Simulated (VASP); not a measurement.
A run of VASP 6.6.1 is set up as follows.

INCAR

```
SYSTEM = KMgF3
ALGO = Normal
EDIFF = 1E-6
ENCUT = 520
GGA = PS
ISIF = 2
ISMEAR = 0
LASPH = .TRUE.
LCHARG = .FALSE.
LREAL = .FALSE.
LWAVE = .FALSE.
NBANDS = 24
NELM = 100
PREC = Accurate
SIGMA = 0.02
```

The input KPOINTS:

```
k-points
0
G
  6 6 6
  0 0 0
```

POSCAR

```
KMgF3
1.0
    3.8116473578      0.0000000000      0.0000000000
    0.0000000000      3.8116473578      0.0000000000
    0.0000000000      0.0000000000      4.1095411169
K Mg F
1 1 3
Direct
    0.5000000000      0.5000000000      0.5000000000
    0.0000000000      0.0000000000      0.0000000000
    0.0000000000      0.5000000000      0.0000000000
    0.0000000000      0.0000000000      0.5000000000
    0.5000000000      0.0000000000      0.0000000000
```

Potentials or basis: VASP PAW PBE potentials, release 64 (K_sv, Mg, F).

Run with:

```bash
$ cat potpaw_PBE.64/K_sv/POTCAR potpaw_PBE.64/Mg/POTCAR potpaw_PBE.64/F/POTCAR > POTCAR
$ mpirun -np 1 vasp_std > vasp.out
```

Q: Estimate the band gap on the k mesh.

A: 7.49 eV (least direct gap 7.86 eV).

Q: Predict the pressure.

A: 5.7 GPa.

Stress tensor (GPa, compression positive):
```
 8.73  0.00  0.00
 0.00  8.73  0.00
 0.00  0.00 -0.35
```

Caveat: the cell differs from its parent crystal (biaxial strain in the a-b plane: -4.5 %, then relaxed in part); the stress differs along the axes, from -0 to 9 GPa; the PAW data sets were made with another functional, which shifts forces and pressure a little. A k mesh can miss the band edges.

The PBEsol single point behind this (5 atoms in its input) took 49 s of wall time on one MPI rank of virtual AMD Turin. The host was shared with other jobs, which can slow a run.
